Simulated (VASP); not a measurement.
Here is a VASP 6.6.1 calculation.

The input INCAR:

```
PREC = Accurate
ENCUT = 520
EDIFF = 1E-6
ISMEAR = 0
SIGMA = 0.02
LREAL = F
LASPH = T
NELM = 120
ALGO = Normal
ISIF = 2
LWAVE = F
LCHARG = F
GGA = PE
IVDW = 12
NBANDS = 47
GGA_COMPAT = F
```

Contents of KPOINTS:

```
Automatic mesh
0
Gamma
  2 2 2
```

POSCAR

```
Mg9O8
1.0
    0.0000000000      3.8760000000      3.8760000000
    3.8760000000      0.0000000000      3.8760000000
    3.8760000000      3.8760000000      0.0000000000
Mg O
9 8
Direct
    0.0049742002     -0.0015753354     -0.0017383901
   -0.0488306244      0.1184250516      0.4653925439
   -0.0069308566      0.4826965944      0.0366906605
   -0.0069881321      0.4829940660      0.4875203818
    0.5228204334     -0.0142670279     -0.0182420021
    0.5227403251     -0.0142914087      0.5098502322
    0.4864760062      0.4740872033      0.0198900929
    0.5315247678      0.4952525800      0.4866566047
    0.0823542312      0.6989631063      0.6095245098
    0.2728481682      0.2274449174      0.2499286636
    0.2482062693      0.2667349071      0.7425099329
    0.2750250258      0.7346586687      0.2295061920
    0.2752500000      0.7344169247      0.7610492776
    0.7398877709      0.2603095975      0.2317280702
    0.7397667699      0.2606375129      0.7681627967
    0.7531382869      0.7559138287      0.2454943240
    0.7265766254      0.6817061404      0.7958735810
```

Potentials or basis: VASP PAW PBE potentials, release 64 (Mg, O).

Run with:

```bash
$ cat potpaw_PBE.64/Mg/POTCAR potpaw_PBE.64/O/POTCAR > POTCAR
$ mpirun -np 1 vasp_std > vasp.out
```

**Question.** Predict the band gap on the k mesh.

**Answer.** Zero (bands 33 and 34 overlap by 0.54 eV).

**Question.** What does it give for the dispersion energy per atom?

**Answer.** -0.430 eV.

**Question.** Predict the pressure.

**Answer.** 131.2 GPa.

**Question.** Predict the largest force.

**Answer.** 0.420 eV/Å.

Forces in eV/Å, atoms in the order of the input:
```
Mg   0.013 -0.016 -0.016
Mg  -0.225  0.225 -0.274
Mg  -0.029 -0.096  0.072
Mg   0.091  0.033  0.066
Mg   0.000  0.018  0.000
Mg  -0.022 -0.001 -0.004
Mg  -0.009  0.010 -0.006
Mg   0.001 -0.001  0.003
Mg   0.117 -0.116  0.077
O   -0.031  0.029  0.040
O    0.008 -0.001 -0.009
O   -0.029 -0.036  0.047
O    0.037  0.027  0.049
O   -0.022 -0.039 -0.024
O    0.034  0.023 -0.031
O    0.016 -0.013  0.008
O    0.048 -0.045  0.004
```

Caveat: the k points lie up to 0.70 Å⁻¹ apart, too coarse for converged energies and pressures of a metal.

Cost: the PBE+D3(BJ) single point behind this (17 atoms in its input) took 67 s of wall time on one MPI rank of Intel Xeon (Emerald Rapids). The host was shared with other jobs.
